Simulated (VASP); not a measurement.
A run of VASP 6.6.1:

The input INCAR:

```
PREC = Accurate
ENCUT = 520
EDIFF = 1E-7
ISMEAR = 0
SIGMA = 0.1
LREAL = False
LASPH = True
NELM = 80
ALGO = Fast
ISIF = 2
LWAVE = False
LCHARG = False
GGA = PE
NBANDS = 19
```

The input KPOINTS:

```
regular mesh
0
Gamma
  14 14 8
```

Contents of POSCAR:

```
Ti
1.0
    3.0641332776      0.0147499893      0.0047199966
   -1.5192927734      2.6406984067     -0.0022833551
    0.0074976000      0.0001405800      4.8414814800
Ti
2
Direct
    0.3386751293      0.6763739867      0.2535894153
    0.6613248707      0.3236260133      0.7464105847
```

Potentials or basis: VASP PAW PBE potentials, release 64 (Ti_sv).

Run with:

```bash
$ cat potpaw_PBE.64/Ti_sv/POTCAR > POTCAR
$ mpirun -np 1 vasp_std > vasp.out
```

Hardware: 1 thread of Intel Xeon 8259CL, with other jobs on the host.

Q: Estimate the wall time of this run.

A: It took 43 min on 1 thread of Intel Xeon 8259CL, with other jobs on the host, peak memory 0.55 GiB. Counts: scf iterations 44, k points 788.
